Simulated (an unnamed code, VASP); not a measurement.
**CdSe in VASP and in the unnamed code**

```
Cd Se
1.0
     0.00000    2.92024    2.92024
     2.92024    0.00000    2.92024
     2.92024    2.92024    0.00000
Cd Se
1 1
Direct
  0.00000 0.00000 0.00000
  0.75000 0.75000 0.75000
```

Change from the starting cell: hydrostatic strain -4.8%.

Alike in both runs: task single point; functional r2SCAN; k mesh 8 × 8 × 8; no spin polarisation.

```csv
,VASP,unnamed code
version,VASP 6.6.1,unnamed code
potentials or method,"VASP PAW PBE potentials, release 64 (Cd, Se)","plane waves, PAW"
plane-wave cutoff (eV),550,500
occupations,"gaussian, width 0.01 eV",fixed
valence electrons in the cell,18,36
```

```tsv
	VASP	unnamed code	unnamed code less VASP
gap on the k mesh at the Fermi level (eV)	1.35	1.36	+0.002
pressure (GPa)	11.0	10.6	-0.46
```

VASP's potentials were made for PBE, not for r2SCAN. VASP's potentials hold 18 valence electrons a cell and the unnamed code's 36, so a difference there can come from the potentials and not from the codes.

Time and hardware:

|  | VASP | unnamed code |
| --- | --- | --- |
| wall time | not given | 2.9 s |
| run on | 1 core | 4 threads |
| processor | AMD EPYC 9R45 (Zen 5) | Arm Neoverse V1 |
| launch command | `mpirun -np 1 vasp_std > vasp.out` | `dft run input.yaml --threads 4 --pin off --max-ram 4608MiB --backend cpu --events-out ev --progress --plain --runs-dir out` |

Each time is that of a single run on a host shared with other jobs, which can slow it. A time includes anything else that the run computed. The unnamed code was a development build. These times show the scale of the cost.
